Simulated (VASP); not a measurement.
Wanted: the native input for a VASP 6.6.1 run.

```yaml
Task: single point
Functional: PBE
Potentials_or_basis: VASP PAW PBE potentials, release 64 (La)
Cutoff: 520 eV
k_mesh: 9 × 9 × 3
Occupations: fermi-dirac, width 0.08 eV
Spin: no spin polarisation
Dipole_correction: no
Further_INCAR_settings: ALGO = Normal; EDIFF = 1e-07; NBANDS = 30
```

The structure of La lies in POSCAR:

```
La
1.0
    3.0267752885      0.0000000000      0.0000000000
   -1.5133876442      2.6212642914      0.0000000000
    0.0000000000      0.0000000000      9.7584273259
La
4
Direct
    0.0000000000      0.0000000000      0.0000000000
    0.0000000000      0.0000000000      0.5000000000
    0.3333333333      0.6666666667      0.2500000000
    0.6666666667      0.3333333333      0.7500000000
```

The input as run:

INCAR

```
PREC     = Accurate       # precision mode
ENCUT    = 520            # plane-wave cutoff, eV
EDIFF    = 1E-7           # SCF threshold, eV
ISMEAR   = -1             # smearing method
SIGMA    = 0.08           # smearing width, eV
LREAL    = False          # projectors in reciprocal space
LASPH    = True           # aspherical terms in the spheres
NELM     = 80             # most SCF steps
ALGO     = Normal         # electronic algorithm
ISIF     = 2              # what is computed and relaxed
LWAVE    = False          # write WAVECAR
LCHARG   = False          # write CHGCAR
GGA      = PE             # functional
NBANDS   = 30             # bands
```

KPOINTS

```
regular mesh
0
Gamma
  9 9 3
```

Potentials or basis: VASP PAW PBE potentials, release 64 (La).

Launch:

```sh
$ cat potpaw_PBE.64/La/POTCAR > POTCAR
$ mpirun -np 1 vasp_std > vasp.out
```

Results of the run:

```yaml
Pressure: 47.2 GPa
Band_gap_on_the_k_mesh: zero (bands 22 and 23 overlap by 1.98 eV)
```

Caveat: the cell stands under pressure; spin-orbit coupling is left out, which moves the levels of the heavy elements.

Wall time 47 s on 1 thread of Intel(R) Xeon(R) 6975P-C (Granite Rapids), with other jobs on the host, peak memory 0.22 GiB.
